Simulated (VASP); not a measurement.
A run of VASP 6.6.1:

INCAR

```
  PREC = Accurate
  ENCUT = 520
  EDIFF = 1E-6
  ISMEAR = -1
  SIGMA = 0.05
  LREAL = F
  LASPH = T
  NELM = 120
  ALGO = Normal
  ISIF = 2
  LWAVE = F
  LCHARG = F
  GGA = PS
  NBANDS = 58
  GGA_COMPAT = F
```

KPOINTS

```
regular mesh
0
Gamma
  1 1 2
```

The input POSCAR:

```
Cs2Al2H15N8
1.0
    7.5811370000      0.0000000000      0.0000000000
    0.0000000000      7.5811370000      0.0000000000
    0.0000000000      0.0000000000      5.3147110000
Cs Al H N
2 2 15 8
Direct
    0.0430806091      0.4733458847      0.7409998399
    0.4435614341      0.0008705818      0.2291940239
    0.4961920620      0.4833180036      0.0318549776
    0.0298504037      0.0075054705      0.0443674172
    0.1755937137     -0.0760967649      0.6440801767
    0.7524992623      1.0889791333      0.9764030443
    0.5550222876      0.7947620522      0.8943289673
    0.3112725703      0.5552201471      0.2868076928
    0.6454704618      0.4405275884      0.4283393772
    0.9990058219      0.1194807586      0.4112923544
   -0.0302065508      0.7962921657      0.3917240279
    0.2814221666      0.0931918260      0.7311027824
    0.8682866435      1.0785585328      0.6934149383
    0.5556818192      0.3362424396      0.7064730331
    0.4209526882      0.6897382279      0.7057580365
    0.1986245599      0.3907329468      0.2442089513
    0.7476319185      0.5550222876      0.2360429382
    0.8832316314      0.2394891426      0.2646616157
    0.1189267520      0.7214485110      0.2213102462
    0.2060245053     -0.0029942738      0.8063655766
    0.8274484421      1.0145839602      0.8575819080
    0.5482291113      0.2730724956      0.8645813479
    0.5314110535      0.6609298843      0.8196870912
    0.2727559204      0.4765512086      0.1505067726
    0.6273729125      0.5635961994      0.3350323282
    1.0112994924      0.2076205720      0.2874662423
    0.0838396668      0.8438443996      0.2881247917
```

Potentials or basis: VASP PAW PBE potentials, release 64 (Cs_sv, Al, H, N).

Launch:

```bash
$ cat potpaw_PBE.64/Cs_sv/POTCAR potpaw_PBE.64/Al/POTCAR potpaw_PBE.64/H/POTCAR potpaw_PBE.64/N/POTCAR > POTCAR
$ mpirun -np 1 vasp_std > vasp.out
```

Hardware: 1 thread of Intel Xeon 8259CL (shared host).

Problem. How long does it take, and how much memory?

Solution. Run time: 3.4 min on 1 thread of Intel Xeon 8259CL, on a shared host, peak memory 0.33 GiB. Counts: scf iterations 20, k points 2.
